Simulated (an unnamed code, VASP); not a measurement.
## One calculation of Al3Cu, two programs

The input INCAR:

```
SYSTEM = Al3Cu
ALGO = Fast
EDIFF = 1E-6
ENCUT = 520
GGA = PS
ISIF = 2
ISMEAR = 0
LASPH = .TRUE.
LCHARG = .TRUE.
LELF = .TRUE.
LREAL = .FALSE.
LVHAR = .TRUE.
LWAVE = .FALSE.
NBANDS = 18
NELM = 100
PREC = Accurate
SIGMA = 0.02
```

Contents of KPOINTS:

```
k-points
0
G
  16 16 6
  0 0 0
```

File POSCAR:

```
Al3Cu
1.0
    2.7784054294      0.0000000000      0.0000000000
    0.0000000000      2.7784054294      0.0000000000
    0.0000000000      0.0000000000      7.5134034100
Al Cu
3 1
Direct
    0.0000000000      0.0000000000      0.5000000000
    0.5000000000      0.5000000000      0.2261155100
    0.5000000000      0.5000000000      0.7738844900
    0.0000000000      0.0000000000      0.0000000000
```

Input for the unnamed code:

```yaml
crystal:
  lattice:
    - [2.7784054294, 0.0, 0.0]
    - [0.0, 2.7784054294, 0.0]
    - [0.0, 0.0, 7.51340341]
  atoms:
    - { symbol: Al, position: [0.0, 0.0, 0.5] }
    - { symbol: Al, position: [0.5, 0.5, 0.22611551] }
    - { symbol: Al, position: [0.5, 0.5, 0.77388449] }
    - { symbol: Cu, position: [0.0, 0.0, 0.0] }
basis:
  ecutwfc: 420
kpoints:
  mp_grid: { grid: [16, 16, 6] }
hamiltonian:
  xc: pbesol
scf:
  occupations: { method: gaussian, width: 0.02 }
output:
  forces: true
  stress: true
  eigenvalues: true
```

Alike in both runs: task single point; functional PBEsol; k mesh 16 × 16 × 6; occupations gaussian, width 0.02 eV; no spin polarisation.

|  | VASP | unnamed code |
| --- | --- | --- |
| version | VASP 6.6.1 | unnamed code |
| potentials or method | VASP PAW PBE potentials, release 64 (Al, Cu) | scalar-relativistic, plane waves, PAW |
| plane-wave cutoff (eV) | 520 | 420 |
| valence electrons in the cell | 20 | 28 |

The unnamed code gave:

- gap on the k mesh at the Fermi level (eV): none
- pressure (GPa): 0.9
- traceless stress, the component that is largest in VASP (GPa): 0.75
- rms of the force components (eV/Å): 0.096

Problem. Estimate VASP's values.

Solution. gap on the k mesh at the Fermi level (eV): none; pressure (GPa): 0.8; traceless stress, the component that is largest in VASP (GPa): 0.73; rms of the force components (eV/Å): 0.088.

VASP's potentials were made for PBE, not for PBEsol. Atom by atom the forces differ by 0.008 eV/Å (rms over components). A gap of «none» marks a metal or a gap that the smearing closes. VASP's potentials hold 20 valence electrons a cell and the unnamed code's 28, so a difference there can come from the potentials and not from the codes.

How long it took:

- unnamed code: 12 s of wall time on 1 thread of an Intel Xeon Platinum 8259CL (Skylake/Cascade Lake), started by `dft run input.yaml --threads 1 --pin off --max-ram 2560MiB --backend cpu --events-out ev --progress --plain --runs-dir out`.

Each run was timed once on a host shared with other jobs, which can slow it. A time includes anything else that the run computed. The unnamed code was a development build. These times show the scale of the cost.
